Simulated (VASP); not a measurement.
MgI2:

```
Mg I
1.0
     4.15664    0.00000    0.00000
    -2.07832    3.59975    0.00000
     0.00000    0.00000    6.87561
Mg I
1 2
Direct
  0.00000 0.00000 0.00000
  0.33333 0.66667 0.24257
  0.66667 0.33333 0.75743
```

Base run:

```yaml
Program: VASP 6.6.1
Functional: PBE
Potentials_or_basis: VASP PAW PBE potentials, release 64 (Mg, I)
Cutoff: 600 eV
k_mesh: 12 × 12 × 4
Occupations: gaussian, width 0.01 eV
Spin: no spin polarisation
```

Its results: band gap on the k mesh 3.51 eV (least direct gap 3.68 eV); pressure 1.1 GPa.

Task: The run is repeated on the same cell with these changes: functional from PBE to r2SCAN; cutoff from 600 eV to 660 eV; k mesh from 12 × 12 × 4 to 6 × 6 × 2. What comes out?

Result: Band gap on the k mesh 4.13 eV (least direct gap 4.48 eV); pressure 0.5 GPa.

Several settings changed at once.

Caveats: some runs use coarse meshes; spin-orbit coupling is left out, which moves the levels of the heavy elements; this functional lacks dispersion, which binds layers or chains, so the pressure and a relaxed spacing across them are unreliable (at least some runs); the PAW data sets were made with another functional, which shifts forces and pressure a little (at least some runs).

A k mesh can miss the band edges.

Wall time of the runs with 3 atoms in the input: PBE single point, 1.9 min on one MPI rank of Intel Xeon (Emerald Rapids); r2SCAN single point, 2.7 min on one MPI rank of Intel Xeon 8481C. Launch command: `mpirun -np 1 vasp_std > vasp.out`. Each time covers all that its run computed. The hosts were shared with other jobs.
